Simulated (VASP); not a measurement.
Au:

```
Au
1.0
    -1.61845    1.61845    1.61845
     1.61845   -1.61845    1.61845
     1.61845    1.61845   -1.61845
Au
1
Direct
  0.00000 0.00000 0.00000
```

This isn't the form of Au at room conditions, which is fcc.

| Item | Value |
| --- | --- |
| Program | VASP 6.6.1 |
| Task | relaxation of cell and atoms |
| Functional | PBE |
| Potentials or basis | VASP PAW PBE potentials, release 64 (Au) |
| Cutoff | 500 eV |
| k mesh | 14 × 14 × 14 |
| Occupations | fermi-dirac, width 0.1 eV |
| Spin | no spin polarisation |

At the start: pressure 9.5 GPa; volume 16.96 Å³/atom.

Task: How do energy, volume and symmetry change on relaxing?

Result: Over 4 steps the energy falls by 28.4 meV/atom and the volume is 17.98 Å³/atom (+6.0 %); space group Im-3m (No. 229, to 0.1 Å) before and after.

The path:
```tsv
step	energy change (eV)	largest force (eV/Å)	pressure (GPa)	volume (Å³)
1	0.0000	0.0000	9.51	16.96
2	0.0191	0.0000	-8.75	19.55
3	-0.0284	0.0000	-0.16	18.00
4	-0.0284	0.0000	0.00	17.98
```

Final structure:
```
CELL_PARAMETERS angstrom
-1.65042 1.65042 1.65042
1.65042 -1.65042 1.65042
1.65042 1.65042 -1.65042
ATOMIC_POSITIONS crystal
Au 0.00000 0.00000 0.00000
```

The PBE cell relaxation behind this needed 26 s (wall time) on one MPI rank of Intel Xeon 8481C. The command was `mpirun -np 1 vasp_std > vasp.out`. The host was shared with other jobs, which can slow a run.
